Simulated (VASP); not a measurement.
# Zr2Si4GePd (P6/mmm) in VASP: single point with PBE

Aim: the single point of Zr2Si4GePd with PBE.

Everything below comes from runs of VASP 6.6.1. Logs are shortened: lines on timing, memory, paths and dates and some standing lists are left out, and cuts for length are marked.

## 1. The cell of the first run

The structure is hexagonal, space group P6/mmm (No. 191). The conventional cell has a = 4.754 Å, b = 4.754 Å, c = 7.793 Å, α = 90.00°, β = 90.00°, γ = 120.00°. Zr (site symmetry -6m2) has 2 Si at 2.73 Å and 3 Zr at 2.74 Å and 3 Ge at 2.74 Å within 3.6 Å. Within 3.1 Å of Si (site symmetry 3m) lie 4 Si at 2.34 to 2.74 Å and 1 Zr at 2.73 Å and 3 Pd at 2.98 Å. Ge (site symmetry 6/mmm) has 6 Zr at 2.74 Å within 3.6 Å. Pd (site symmetry 6/mmm) has 12 Si at 2.98 Å and 2 Ge at 3.90 Å within 3.9 Å.

The cell was generated, and may not be a known phase.

## 2. Single point, PBE

Contents of INCAR:

```
ALGO = Normal
EDIFF = 1E-6
ENCUT = 500
GGA = PE
GGA_COMPAT = F
ISIF = 2
ISMEAR = 0
LASPH = T
LCHARG = F
LREAL = F
LWAVE = F
NBANDS = 42
NELM = 120
PREC = Accurate
SIGMA = 0.2
```

Contents of KPOINTS:

```
k-points
0
Gamma
  4 4 2
```

Contents of POSCAR:

```
Zr2Si4GePd
1.0
    4.7538770170     -0.0000000031      0.0000000000
   -2.3769385058      4.1169782647      0.0000000000
    0.0000000000      0.0000000000      7.7934424064
Zr Si Ge Pd
2 4 1 1
Direct
    0.3333333333      0.6666666667      0.0000000000
    0.6666666667      0.3333333333      0.0000000000
    0.3333333333      0.6666666667      0.3497388162
    0.6666666667      0.3333333333      0.3497388162
    0.6666666667      0.3333333333      0.6502611838
    0.3333333333      0.6666666667      0.6502611838
    0.0000000000      0.0000000000      0.0000000000
    0.0000000000      0.0000000000      0.5000000000
```

Potentials or basis: VASP PAW PBE potentials, release 64 (Zr_sv, Si, Ge_d, Pd).

Launch:

```
$ cat potpaw_PBE.64/Zr_sv/POTCAR potpaw_PBE.64/Si/POTCAR potpaw_PBE.64/Ge_d/POTCAR potpaw_PBE.64/Pd/POTCAR > POTCAR
$ mpirun -np 1 vasp_std > vasp.out
```

OUTCAR:

```text
EDIFF = 1E-6
   ENCUT = 500
   GGA = PE
   ISIF = 2
   ISMEAR = 0
   LASPH = T
   LREAL = F
   NELM = 120
   PREC = Accurate

 ion  position               nearest neighbor table
   1  0.333  0.667  0.000-   3 2.73   6 2.73   2 2.74   7 2.74   2 2.74   7 2.74   7 2.74   2 2.74

   2  0.667  0.333  0.000-   4 2.73   5 2.73   1 2.74   7 2.74   1 2.74   7 2.74   7 2.74   1 2.74

   3  0.333  0.667  0.350-   6 2.34   1 2.73   4 2.74   4 2.74   4 2.74   8 2.98   8 2.98   8 2.98

   4  0.667  0.333  0.350-   5 2.34   2 2.73   3 2.74   3 2.74   3 2.74   8 2.98   8 2.98   8 2.98

   5  0.667  0.333  0.650-   4 2.34   2 2.73   6 2.74   6 2.74   6 2.74   8 2.98   8 2.98   8 2.98

   6  0.333  0.667  0.650-   3 2.34   1 2.73   5 2.74   5 2.74   5 2.74   8 2.98   8 2.98   8 2.98

   7  0.000  0.000  0.000-   1 2.74   2 2.74   1 2.74   2 2.74   2 2.74   1 2.74
   8  0.000  0.000  0.500-   3 2.98   4 2.98   5 2.98   6 2.98   3 2.98   6 2.98   4 2.98   5 2.98
                             4 2.98   5 2.98   3 2.98   6 2.98

  LATTYP: Found a hexagonal cell.
 ALAT       =     4.7538770170
 C/A-ratio  =     1.6393866266

  Lattice vectors:

 A1 = (   4.7538770170,  -0.0000000031,   0.0000000000)
 A2 = (  -2.3769385058,   4.1169782647,   0.0000000000)
 A3 = (   0.0000000000,   0.0000000000,   7.7934424064)

Analysis of symmetry for initial positions (statically):
=====================================================================
 Subroutine PRICEL returns:
 Original cell was already a primitive cell.

 Routine SETGRP: Setting up the symmetry group for a
 hexagonal supercell.

 Subroutine GETGRP returns: Found 24 space group operations
 (whereof 24 operations were pure point group operations)
 out of a pool of 24 trial point group operations.

The static configuration has the point symmetry D_6h.

Analysis of symmetry for dynamics (positions and initial velocities):
=====================================================================
 Subroutine PRICEL returns:
 Original cell was already a primitive cell.

 Routine SETGRP: Setting up the symmetry group for a
 hexagonal supercell.

 Subroutine GETGRP returns: Found 24 space group operations
 (whereof 24 operations were pure point group operations)
 out of a pool of 24 trial point group operations.

The dynamic configuration has the point symmetry D_6h.

 Subroutine INISYM returns: Found 24 space group operations
 (whereof 24 operations are pure point group operations),
 and found     1 'primitive' translations

----------------------------------------------------------------------------------------

                                     Primitive cell

  volume of cell :     152.5302

  direct lattice vectors                    reciprocal lattice vectors
     4.753877017 -0.000000003  0.000000000     0.210354621  0.121448297  0.000000000
    -2.376938506  4.116978265  0.000000000     0.000000000  0.242896595  0.000000000
     0.000000000  0.000000000  7.793442406     0.000000000  0.000000000  0.128313003

  length of vectors
     4.753877017  4.753877017  7.793442406     0.242896595  0.242896595  0.128313003

  position of ions in fractional coordinates (direct lattice)
     0.333333333  0.666666667  0.000000000
     0.666666667  0.333333333  0.000000000
     0.333333333  0.666666667  0.349738816
     0.666666667  0.333333333  0.349738816
     0.666666667  0.333333333  0.650261184
     0.333333333  0.666666667  0.650261184
     0.000000000  0.000000000  0.000000000
     0.000000000  0.000000000  0.500000000

  ion indices of the primitive-cell ions
   primitive index   ion index
                 1           1
                 2           2
                 3           3
                 4           4
                 5           5
                 6           6
                 7           7
                 8           8

----------------------------------------------------------------------------------------

 KPOINTS: k-points

Automatic generation of k-mesh.
 Grid dimensions read from file:
 generate k-points for:    4    4    2

 Generating k-lattice:

  Cartesian coordinates                     Fractional coordinates (reciprocal lattice)
     0.052588655  0.030362074  0.000000000     0.250000000 -0.000000000  0.000000000
     0.000000000  0.060724149  0.000000000     0.000000000  0.250000000  0.000000000
     0.000000000  0.000000000  0.064156502     0.000000000  0.000000000  0.500000000

  Length of vectors
     0.060724149  0.060724149  0.064156502

  Shift w.r.t. Gamma in fractional coordinates (k-lattice)
     0.000000000  0.000000000  0.000000000

 Subroutine IBZKPT returns following result:
 ===========================================

 Found      8 irreducible k-points:

 Following reciprocal coordinates:
            Coordinates               Weight
  0.000000  0.000000  0.000000      1.000000
  0.250000 -0.000000  0.000000      6.000000
  0.500000 -0.000000  0.000000      3.000000
  0.250000  0.250000  0.000000      6.000000
  0.000000  0.000000  0.500000      1.000000
  0.250000 -0.000000  0.500000      6.000000
  0.500000 -0.000000  0.500000      3.000000
  0.250000  0.250000  0.500000      6.000000
   k-points           NKPTS =      8   k-points in BZ     NKDIM =      8   number of bands    NBANDS=     42
   number of dos      NEDOS =    301   number of ions     NIONS =      8
   total plane-waves  NPLWV =  77760
   dimension x,y,z NGX =    36 NGY =   36 NGZ =   60
   dimension x,y,z NGXF=    72 NGYF=   72 NGZF=  120
   ions per type =               2   4   1   1
   NGX,Y,Z   is equivalent  to a cutoff of  12.59, 12.59, 12.80 a.u.
   NGXF,Y,Z  is equivalent  to a cutoff of  25.18, 25.18, 25.60 a.u.
 SYSTEM =  unknown system
   PREC   = accura    normal or accurate (medium, high low for compatibility)
   ISTART =      0    job   : 0-new  1-cont  2-samecut
   ICHARG =      2    charge: 1-file 2-atom 10-const
   ISPIN  =      1    spin polarized calculation?
   LNONCOLLINEAR =      F non collinear calculations
   LSORBIT =      F    spin-orbit coupling
   LASPH  =      T    aspherical Exc in radial PAW
   ENCUT  =  500.0 eV  36.75 Ry    6.06 a.u.   8.67  8.67 14.21*2*pi/ulx,y,z
   NELM   =    120;   NELMIN=  2; NELMDL= -5     # of ELM steps
   EDIFF  = 0.1E-05   stopping-criterion for ELM
   LREAL  =      F    real-space projection
   EDIFFG = 0.1E-04   stopping-criterion for IOM
   NSW    =      0    number of steps for IOM
   IBRION =     -1    ionic relax: 0-MD 1-quasi-New 2-CG
   NFREE  =      0    steps in history (QN), initial steepest desc. (CG)
   ISIF   =      2    stress and relaxation
   ISYM   =      2    0-nonsym 1-usesym 2-fastsym
   POTIM  = 0.5000    time-step for ionic-motion
   TEBEG  =    0.0;   TEEND  =   0.0 temperature during run
   PSTRESS=    0.0 pullay stress
   NELECT =      64.0000    total number of electrons
   NUPDOWN=      -1.0000    fix difference up-down
   EMIN   =  10.00;   EMAX   =-10.00  energy-range for DOS
   EFERMI =   0.00;   METHOD = LEGACY
   ISMEAR =     0;   SIGMA  =   0.20  broadening in eV -4-tet -1-fermi 0-gaus
   EFERMI_NEDOS =   21; number of points for ismear=-14 and -15
   IALGO  =     38    algorithm
   IMIX   =      4    mixing-type and parameters
     AMIX     =   0.40;   BMIX     =  1.00
     AMIX_MAG =   1.60;   BMIX_MAG =  1.00
  volume/ion in A,a.u.               =      19.07       128.67
  Fermi-wavevector in a.u.,A,eV,Ry     =   1.225602  2.316052 20.437322  1.502101
  Thomas-Fermi vector in A             =   2.360634
   LORBIT       =      0    0 simple, 1 ext, 2 COOP (PROOUT), +10 PAW based schemes
   GGA     = PE    functional components
   LHFCALC =     F    Hartree Fock is set to
   AEXX    =    0.0000 exact exchange contribution
   IVDW    =     0    specifies the selected vdW correction
   LEPSILON=     F    determine dielectric tensor
   LRPA    =     F    only Hartree local field effects (RPA)
 non-spin polarized calculation
 Gauss-broadening in eV      SIGMA  =   0.20
  energy-cutoff  :      500.00
  volume of cell :      152.53
 maximum number of plane-waves:      3887
 NGX is ok and might be reduce to    36

 number of electron      64.0000021 magnetization

 Free energy of the ion-electron system (eV)
  ---------------------------------------------------
  ext. energy  EPLUGINS =         0.00000000
  ---------------------------------------------------
  free energy    TOTEN  =       -46.21960551 eV

  energy without entropy =      -46.07999992  energy(sigma->0) =      -46.14980271

 E-fermi :   7.7131     XC(G=0): -10.7906

 val. band max:        7.6777947562   @ k =   0.2500   0.2500   0.0000
 cond. band min:       7.7519957105   @ k =   0.2500  -0.0000   0.5000
 fundamental gap:      0.0742009543
 Fermi energy:         7.7131251113

 k-point     1 :       0.0000    0.0000    0.0000
  band No.  band energies     occupation
      1     -41.0098      2.00000
      2     -40.6130      2.00000
      3     -19.6855      2.00000
      4     -19.6855      2.00000
      5     -19.0553      2.00000
      6     -18.6824      2.00000
[... 34 lines left out ...]
     41       9.8454      0.00000
     42      10.5281      0.00000

 k-point     2 :       0.2500   -0.0000    0.0000
  band No.  band energies     occupation
      1     -40.9607      2.00000
      2     -40.6651      2.00000
      3     -19.7374      2.00000
      4     -19.5613      2.00000
      5     -19.0096      2.00000
      6     -18.7307      2.00000
[... 34 lines left out ...]
     41      11.3194      0.00000
     42      11.5476      0.00000

 k-point     3 :       0.5000   -0.0000    0.0000
  band No.  band energies     occupation
      1     -40.8803      2.00000
      2     -40.7484      2.00000
      3     -19.7848      2.00000
      4     -19.4263      2.00000
      5     -18.9349      2.00000
      6     -18.8082      2.00000
[... 177 lines left out ...]
      4     -19.4263      2.00000
      5     -18.9350      2.00000
      6     -18.8083      2.00000
[... 34 lines left out ...]
     41      11.0074      0.00000
     42      11.0251      0.00000

 k-point     8 :       0.2500    0.2500    0.5000
  band No.  band energies     occupation
      1     -40.8804      2.00000
      2     -40.7483      2.00000
      3     -19.8393      2.00000
      4     -19.3044      2.00000
      5     -18.9344      2.00000
      6     -18.8489      2.00000
[... 34 lines left out ...]
     41      11.2807      0.00000
     42      11.3316      0.00000

------------------------ aborting loop because EDIFF is reached ----------------------------------------

  FORCE on cell =-STRESS in cart. coord.  units (eV):
  Direction    XX          YY          ZZ          XY          YZ          ZX
  --------------------------------------------------------------------------------------
  -------------------------------------------------------------------------------------
  Total        0.1202341      0.1202341      0.1516973      0.0000000     -0.0000000      0.0000000
  in kB        1.2629390      1.2629390      1.5934285      0.0000000     -0.0000000      0.0000000
  external PRESSURE =       1.3731022 kB  Pullay stress =       0.0000000 kB

 VOLUME and BASIS-vectors are now :
 -----------------------------------------------------------------------------
  energy-cutoff  :      500.00
  volume of cell :      152.53
      direct lattice vectors                 reciprocal lattice vectors
     4.753877017 -0.000000003  0.000000000     0.210354621  0.121448297  0.000000000
    -2.376938506  4.116978265  0.000000000     0.000000000  0.242896595  0.000000000
     0.000000000  0.000000000  7.793442406     0.000000000  0.000000000  0.128313003

 POSITION                                       TOTAL-FORCE (eV/Angst)
 -----------------------------------------------------------------------------------
      0.00000      2.74465      0.00000        -0.000000     -0.000000      0.000000
      2.37694      1.37233      0.00000         0.000000      0.000000     -0.000000
      0.00000      2.74465      2.72567         0.000000     -0.000000      0.007627
      2.37694      1.37233      2.72567         0.000000      0.000000      0.007627
      2.37694      1.37233      5.06777        -0.000000      0.000000     -0.007627
      0.00000      2.74465      5.06777         0.000000     -0.000000     -0.007627
      0.00000      0.00000      0.00000        -0.000000      0.000000      0.000000
      0.00000      0.00000      3.89672        -0.000000      0.000000      0.000000
 -----------------------------------------------------------------------------------
    total drift:                                0.000000     -0.000000      0.000000

  FREE ENERGIE OF THE ION-ELECTRON SYSTEM (eV)
  ---------------------------------------------------
  free  energy   TOTEN  =       -46.2196055068 eV

  energy  without entropy=      -46.0799999162  energy(sigma->0) =      -46.14980271
```

It took 92 s on 1 thread of Intel Xeon 8481C, shared host; peak memory 0.29 GiB.

Results:

```yaml
Free_energy: -46.2196 eV
Pressure: 0.1 GPa
Largest_force: 0.008 eV/Å
Band_gap_on_the_k_mesh: zero (bands 32 and 33 overlap by 0.48 eV)
```

Forces in eV/Å, atoms in the order of the input:
```
Zr   0.000  0.000  0.000
Zr   0.000  0.000  0.000
Si   0.000  0.000  0.008
Si   0.000  0.000  0.008
Si   0.000  0.000 -0.008
Si   0.000  0.000 -0.008
Ge   0.000  0.000  0.000
Pd   0.000  0.000  0.000
```

Caveat: the k points lie up to 0.40 Å⁻¹ apart.

The gap in the log of VASP goes by the Fermi energy; the results here count the filled bands.